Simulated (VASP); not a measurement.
A run of VASP 6.6.1 is set up as follows.

File INCAR:

```
PREC = Accurate ; ENCUT = 450
EDIFF = 1E-7 ; ISMEAR = 0
SIGMA = 0.02 ; LREAL = False
LASPH = True ; NELM = 120
ALGO = Normal ; ISIF = 2
LWAVE = False ; LCHARG = False
GGA = PS ; IBRION = 2
NSW = 60 ; EDIFFG = -0.002
GGA_COMPAT = False ; NELMIN = 4
```

File KPOINTS:

```
regular mesh
0
Gamma
  8 8 8
```

The input POSCAR:

```
AlAs
1.0
    0.0148392097      2.8507314632      2.8235180847
    2.8507314632      0.0148392097      2.8235180847
    2.8655706729      2.8655706729      0.0000000000
Al As
1 1
Direct
    0.0008687836      0.0008687836     -0.0008687836
    0.2491312164      0.2491312164      0.2508687836
```

Potentials or basis: VASP PAW PBE potentials, release 64 (Al, As).

Run with:

```console
$ cat potpaw_PBE.64/Al/POTCAR potpaw_PBE.64/As/POTCAR > POTCAR
$ mpirun -np 1 vasp_std > vasp.out
```

**Question.** Estimate the energy gained by relaxing.

**Answer.** 0.0 meV/atom.

**Question.** Estimate the band gap on the k mesh.

**Answer.** 1.27 eV (least direct gap 1.85 eV).

Stress tensor (GPa, compression positive):
```
-0.23 -0.53  0.00
-0.53 -0.23  0.00
 0.00  0.00  0.26
```

Caveat: the cell differs from its parent crystal (strained cell); the PAW data sets were made with another functional, which shifts forces and pressure a little. A k mesh can miss the band edges.

The PBEsol relaxation behind this (2 atoms in its input) took 43 s of wall time on one MPI rank of Intel Xeon 8259CL. The host was shared, so the time is rough.
